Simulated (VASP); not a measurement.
# Zn16N (a cell with a defect) in VASP: single point with PBE

Aim: the single point of Zn16N (a cell with a defect) with PBE.

Everything below comes from runs of VASP 6.6.1. Logs are shortened: lines on timing, memory, paths and dates and some standing lists are left out, and cuts for length are marked.

## (1) The cell of the first run

The cell holds a defect, 17 atoms: a = 6.805 Å, b = 6.805 Å, c = 6.805 Å, α = 109.47°, β = 109.47°, γ = 109.47°.

## (2) Single point, PBE

File INCAR:

```
PREC = Accurate ; ENCUT = 520
EDIFF = 1E-6 ; ISMEAR = 0
SIGMA = 0.1 ; LREAL = Auto
LASPH = True ; NELM = 60
ALGO = Fast ; ISIF = 2
LWAVE = False ; LCHARG = False
GGA = PE ; NBANDS = 112
```

File KPOINTS:

```
Automatic mesh
0
Gamma
  4 4 4
  0.5 0.5 0.5
```

File POSCAR:

```
Zn16N
1.0
    3.9288069991      3.9288069991      3.9288069991
   -3.9288069991      3.9288069991     -3.9288069991
   -3.9288069991     -3.9288069991      3.9288069991
Zn N
16 1
Direct
   -0.0317397877     -0.0317800035     -0.0317546777
   -0.0042178198      0.7442761888      0.2500218260
    0.2500089722      0.7442693165     -0.0042332189
   -0.0015083459      0.5042450547      0.5042231651
    0.2499483941      0.5317511144      0.2499136507
    0.5042467091      0.5042666897     -0.0014789477
   -0.0042640170      0.2500154628      0.7442638441
    0.2499869554      0.2500256440      0.5318199648
    0.5317756766      0.2499601024      0.2499781741
    0.7442556992      0.2500103722     -0.0042502724
    0.2500103722     -0.0042052206      0.7442966785
    0.5042005119     -0.0015373624      0.5042152746
    0.7443227679     -0.0041856217      0.2500275530
    0.5015228543      0.7557460829      0.7557281385
    0.7557273749      0.7557394651      0.5015136912
    0.7556764689      0.5015143275      0.7556942860
    0.2500340435      0.2500416794      0.2500507152
```

Potentials or basis: VASP PAW PBE potentials, release 64 (Zn, N).

Run with:

```bash
$ cat potpaw_PBE.64/Zn/POTCAR potpaw_PBE.64/N/POTCAR > POTCAR
$ mpirun -np 1 vasp_std > vasp.out
```

OUTCAR:

```text
PREC = Accurate
   ENCUT = 520
   EDIFF = 1E-6
   ISMEAR = 0
   LREAL = Auto
   LASPH = True
   NELM = 60
   ISIF = 2
   GGA = PE

 ion  position               nearest neighbor table
   1  0.968  0.968  0.968-  17 1.92  16 2.60  15 2.60  14 2.60   3 2.82  11 2.82   2 2.82  13 2.82
                             7 2.82  10 2.82
   2  0.996  0.744  0.250-   5 2.60   6 2.73  15 2.73   4 2.75  10 2.75  11 2.75  16 2.75  13 2.79
                             1 2.82   8 2.82  12 2.82   3 2.83
   3  0.250  0.744  0.996-   5 2.60   4 2.73  14 2.73   6 2.75   7 2.75  13 2.75  16 2.75  11 2.79
                             9 2.82   1 2.82  12 2.83   2 2.83
   4  0.998  0.504  0.504-   9 2.60   3 2.73  11 2.73   2 2.75  15 2.75   7 2.75  16 2.75  14 2.79
                             8 2.82   5 2.82  13 2.82  10 2.83
   5  0.250  0.532  0.250-  17 1.92   3 2.60   2 2.60  12 2.60   7 2.82   6 2.82  10 2.82   4 2.82
                            15 2.82  14 2.82
   6  0.504  0.504  0.999-   8 2.60   2 2.73  13 2.73   3 2.75  16 2.75  10 2.75  14 2.75  15 2.79
                             5 2.82   9 2.82  11 2.83   7 2.83
   7  0.996  0.250  0.744-   8 2.60  12 2.73  16 2.73  13 2.75   3 2.75   4 2.75  15 2.75  10 2.79
                             5 2.82   1 2.82  11 2.83   6 2.83
   8  0.250  0.250  0.532-  17 1.92   7 2.60   6 2.60  11 2.60  13 2.82  16 2.82   4 2.82  14 2.82
                             2 2.82  12 2.82
   9  0.532  0.250  0.250-  17 1.92  13 2.60  10 2.60   4 2.60  11 2.82   3 2.82  16 2.82  12 2.82
                             6 2.82  15 2.82
  10  0.744  0.250  0.996-   9 2.60  12 2.73  16 2.73  11 2.75  14 2.75   6 2.75   2 2.75   7 2.79
                             5 2.82   1 2.82   4 2.83  13 2.83
  11  0.250  0.996  0.744-   8 2.60   4 2.73  14 2.73  10 2.75  12 2.75   2 2.75  15 2.75   3 2.79
                             9 2.82   1 2.82   6 2.83   7 2.83
  12  0.504  0.998  0.504-   5 2.60  10 2.73   7 2.73  14 2.75  15 2.75  11 2.75  13 2.75  16 2.80
                             9 2.82   8 2.82   2 2.82   3 2.83
  13  0.744  0.996  0.250-   9 2.60   6 2.73  15 2.73   7 2.75  14 2.75  12 2.75   3 2.75   2 2.79
                             8 2.82   1 2.82   4 2.82  10 2.83
  14  0.502  0.756  0.756-   1 2.60   3 2.73  11 2.73  12 2.75  10 2.75   6 2.75  13 2.75   4 2.79
                             8 2.82   5 2.82  16 2.82  15 2.82
  15  0.756  0.756  0.502-   1 2.60   2 2.73  13 2.73  12 2.75   4 2.75   7 2.75  11 2.75   6 2.79
                             5 2.82   9 2.82  16 2.82  14 2.82
  16  0.756  0.502  0.756-   1 2.60   7 2.73  10 2.73   6 2.75   4 2.75   2 2.75   3 2.75  12 2.80
                             8 2.82   9 2.82  14 2.82  15 2.82
  17  0.250  0.250  0.250-   5 1.92   8 1.92   9 1.92   1 1.92

  LATTYP: Found a body centered cubic cell.
 ALAT       =     7.8576139982

  Lattice vectors:

 A1 = (   3.9288069991,   3.9288069991,   3.9288069991)
 A2 = (  -3.9288069991,   3.9288069991,  -3.9288069991)
 A3 = (  -3.9288069991,  -3.9288069991,   3.9288069991)

Analysis of symmetry for initial positions (statically):
=====================================================================
 Subroutine PRICEL returns:
 Original cell was already a primitive cell.

 Routine SETGRP: Setting up the symmetry group for a
 body centered cubic supercell.

 Subroutine GETGRP returns: Found  1 space group operations
 (whereof  1 operations were pure point group operations)
 out of a pool of 48 trial point group operations.

The static configuration has the point symmetry C_1 .

Analysis of symmetry for dynamics (positions and initial velocities):
=====================================================================
 Subroutine PRICEL returns:
 Original cell was already a primitive cell.

 Routine SETGRP: Setting up the symmetry group for a
 body centered cubic supercell.

 Subroutine GETGRP returns: Found  1 space group operations
 (whereof  1 operations were pure point group operations)
 out of a pool of 48 trial point group operations.

The dynamic configuration has the point symmetry C_1 .

 Subroutine INISYM returns: Found  1 space group operations
 (whereof  1 operations are pure point group operations),
 and found     1 'primitive' translations

----------------------------------------------------------------------------------------

                                     Primitive cell

  volume of cell :     242.5728

  direct lattice vectors                    reciprocal lattice vectors
     3.928806999  3.928806999  3.928806999     0.000000000  0.127265096  0.127265096
    -3.928806999  3.928806999 -3.928806999    -0.127265096  0.127265096  0.000000000
    -3.928806999 -3.928806999  3.928806999    -0.127265096  0.000000000  0.127265096

[... 55 lines left out ...]
    -0.031816274  0.000000000  0.031816274     0.000000000  0.000000000  0.250000000

  Length of vectors
     0.044995006  0.044995006  0.044995006

  Shift w.r.t. Gamma in fractional coordinates (k-lattice)
     0.500000000  0.500000000  0.500000000

 Subroutine IBZKPT returns following result:
 ===========================================

 Found     32 irreducible k-points:

 Following reciprocal coordinates:
            Coordinates               Weight
  0.125000  0.125000  0.125000      2.000000
  0.375000 -0.125000 -0.125000      2.000000
  0.125000  0.125000 -0.375000      2.000000
 -0.125000  0.375000 -0.125000      2.000000
  0.375000  0.125000  0.125000      2.000000
  0.125000  0.375000  0.125000      2.000000
[... 16 lines left out ...]
  0.375000  0.125000 -0.125000      2.000000
 -0.125000  0.125000  0.375000      2.000000
 [... further k-points ...]
   k-points           NKPTS =     32   k-points in BZ     NKDIM =     32   number of bands    NBANDS=    112
   number of dos      NEDOS =    301   number of ions     NIONS =     17
   total plane-waves  NPLWV = 157464
   dimension x,y,z NGX =    54 NGY =   54 NGZ =   54
   dimension x,y,z NGXF=   108 NGYF=  108 NGZF=  108
   ions per type =              16   1
   NGX,Y,Z   is equivalent  to a cutoff of  13.19, 13.19, 13.19 a.u.
   NGXF,Y,Z  is equivalent  to a cutoff of  26.38, 26.38, 26.38 a.u.
 SYSTEM =  unknown system
   PREC   = accura    normal or accurate (medium, high low for compatibility)
   ISTART =      0    job   : 0-new  1-cont  2-samecut
   ICHARG =      2    charge: 1-file 2-atom 10-const
   ISPIN  =      1    spin polarized calculation?
   LNONCOLLINEAR =      F non collinear calculations
   LSORBIT =      F    spin-orbit coupling
   LASPH  =      T    aspherical Exc in radial PAW
   ENCUT  =  520.0 eV  38.22 Ry    6.18 a.u.  12.65 12.65 12.65*2*pi/ulx,y,z
   NELM   =     60;   NELMIN=  2; NELMDL= -5     # of ELM steps
   EDIFF  = 0.1E-05   stopping-criterion for ELM
   LREAL  =      T    real-space projection
   EDIFFG = 0.1E-04   stopping-criterion for IOM
   NSW    =      0    number of steps for IOM
   IBRION =     -1    ionic relax: 0-MD 1-quasi-New 2-CG
   NFREE  =      0    steps in history (QN), initial steepest desc. (CG)
   ISIF   =      2    stress and relaxation
   ISYM   =      2    0-nonsym 1-usesym 2-fastsym
   POTIM  = 0.5000    time-step for ionic-motion
   TEBEG  =    0.0;   TEEND  =   0.0 temperature during run
   PSTRESS=    0.0 pullay stress
   NELECT =     197.0000    total number of electrons
   NUPDOWN=      -1.0000    fix difference up-down
   EMIN   =  10.00;   EMAX   =-10.00  energy-range for DOS
   EFERMI =   0.00;   METHOD = LEGACY
   ISMEAR =     0;   SIGMA  =   0.10  broadening in eV -4-tet -1-fermi 0-gaus
   EFERMI_NEDOS =   21; number of points for ismear=-14 and -15
   IALGO  =     68    algorithm
   IMIX   =      4    mixing-type and parameters
     AMIX     =   0.40;   BMIX     =  1.00
     AMIX_MAG =   1.60;   BMIX_MAG =  1.00
  volume/ion in A,a.u.               =      14.27        96.29
  Fermi-wavevector in a.u.,A,eV,Ry     =   1.527389  2.886346 31.741249  2.332916
  Thomas-Fermi vector in A             =   2.635292
   LORBIT       =      0    0 simple, 1 ext, 2 COOP (PROOUT), +10 PAW based schemes
   GGA     = PE    functional components
   LHFCALC =     F    Hartree Fock is set to
   AEXX    =    0.0000 exact exchange contribution
   IVDW    =     0    specifies the selected vdW correction
   LEPSILON=     F    determine dielectric tensor
   LRPA    =     F    only Hartree local field effects (RPA)
 non-spin polarized calculation
 RMM-DIIS sequential band-by-band and
 Gauss-broadening in eV      SIGMA  =   0.10
  energy-cutoff  :      520.00
  volume of cell :      242.57
 maximum number of plane-waves:      6564
 NGX is ok and might be reduce to    54

 number of electron     197.0000011 magnetization

 Free energy of the ion-electron system (eV)
  ---------------------------------------------------
  ext. energy  EPLUGINS =         0.00000000
  ---------------------------------------------------
  free energy    TOTEN  =       -23.98451031 eV

  energy without entropy =      -23.96401159  energy(sigma->0) =      -23.97426095

 E-fermi :   3.2604     XC(G=0): -11.7248

 val. band max:        3.1195124950   @ k =   0.3750  -0.3750   0.3750
 cond. band min:       3.3188993445   @ k =   0.3750   0.1250  -0.3750
 fundamental gap:      0.1993868495
 Fermi energy:         3.2603800949

 k-point     1 :       0.1250    0.1250    0.1250
  band No.  band energies     occupation
      1     -11.6157      2.00000
      2      -6.5086      2.00000
      3      -5.1379      2.00000
      4      -5.1379      2.00000
      5      -5.0481      2.00000
      6      -4.9937      2.00000
[... 2701 lines left out ...]
    109       7.3483      0.00000
    110       7.5127      0.00000

 [... further k-points ...]

 [bands above 110 left out]

------------------------ aborting loop because EDIFF is reached ----------------------------------------

  FORCE on cell =-STRESS in cart. coord.  units (eV):
  Direction    XX          YY          ZZ          XY          YZ          ZX
  --------------------------------------------------------------------------------------
  -------------------------------------------------------------------------------------
  Total        7.5835129      7.5833788      7.5834166      0.0018054     -0.0033699      0.0026973
  in kB       50.0886051     50.0877195     50.0879687      0.0119244     -0.0222583      0.0178156
  external PRESSURE =      50.0880978 kB  Pullay stress =       0.0000000 kB

 VOLUME and BASIS-vectors are now :
 -----------------------------------------------------------------------------
  energy-cutoff  :      520.00
  volume of cell :      242.57
      direct lattice vectors                 reciprocal lattice vectors
     3.928806999  3.928806999  3.928806999     0.000000000  0.127265096  0.127265096
    -3.928806999  3.928806999 -3.928806999    -0.127265096  0.127265096  0.000000000
    -3.928806999 -3.928806999  3.928806999    -0.127265096  0.000000000  0.127265096

 POSITION                                       TOTAL-FORCE (eV/Angst)
 -----------------------------------------------------------------------------------
     -3.80389      3.80401      3.80421         0.031488     -0.031514     -0.031726
      0.00583      5.85407      1.97041        -0.005102      0.003756     -0.005241
     -5.85403     -0.00585      1.97032        -0.003734      0.005268     -0.005307
     -0.03920      3.92297      3.92279         0.003085      0.004415      0.004448
     -2.08901      2.08928     -0.12529        -0.032754      0.032318     -0.032477
     -3.92307      0.03926      3.92292        -0.004315     -0.003257      0.004505
[... 9 lines left out ...]
     -1.97042      1.97028      3.96753         0.004655     -0.004426     -0.003617
     -0.98243      0.98230      0.98237         0.000387     -0.000315     -0.000002
 -----------------------------------------------------------------------------------
    total drift:                                0.000729     -0.000288     -0.000179

  FREE ENERGIE OF THE ION-ELECTRON SYSTEM (eV)
  ---------------------------------------------------
  free  energy   TOTEN  =       -23.9845103097 eV

  energy  without entropy=      -23.9640115900  energy(sigma->0) =      -23.97426095
```

Wall time 51 min (1 thread of Oxide Virtual Turin-like, shared host); peak memory 0.7 GiB.

Results:

| Property | Result |
| --- | --- |
| Free energy | -23.9845 eV |
| Pressure | 5.0 GPa |
| Largest force | 0.056 eV/Å |
| Band gap on the k mesh | zero (an odd number of electrons rules out a gap without spin polarisation) |

Forces in eV/Å, atoms in the order of the input:
```
Zn   0.031 -0.032 -0.032
Zn  -0.005  0.004 -0.005
Zn  -0.004  0.005 -0.005
Zn   0.003  0.004  0.004
Zn  -0.033  0.032 -0.032
Zn  -0.004 -0.003  0.005
Zn  -0.005 -0.005  0.004
Zn  -0.032 -0.033  0.032
Zn   0.032  0.032  0.032
Zn   0.005  0.005  0.004
Zn  -0.003 -0.005  0.005
Zn  -0.005  0.005 -0.003
Zn   0.005  0.003  0.005
Zn   0.004 -0.005 -0.005
Zn   0.005 -0.004 -0.005
Zn   0.005 -0.004 -0.004
N    0.000  0.000  0.000
```

Levels at points of the mesh, in eV from the Fermi level:
| k point | band 96 | band 97 | band 98 | band 99 | band 100 | band 101 | band 102 | band 103 |
| --- | --- | --- | --- | --- | --- | --- | --- | --- |
| (0.12, 0.12, 0.12) | -1.80 | -1.00 | -0.17 | -0.17 | 0.86 | 0.86 | 1.54 | 2.35 |

The gap in the log of VASP goes by the Fermi energy; the results here count the filled bands.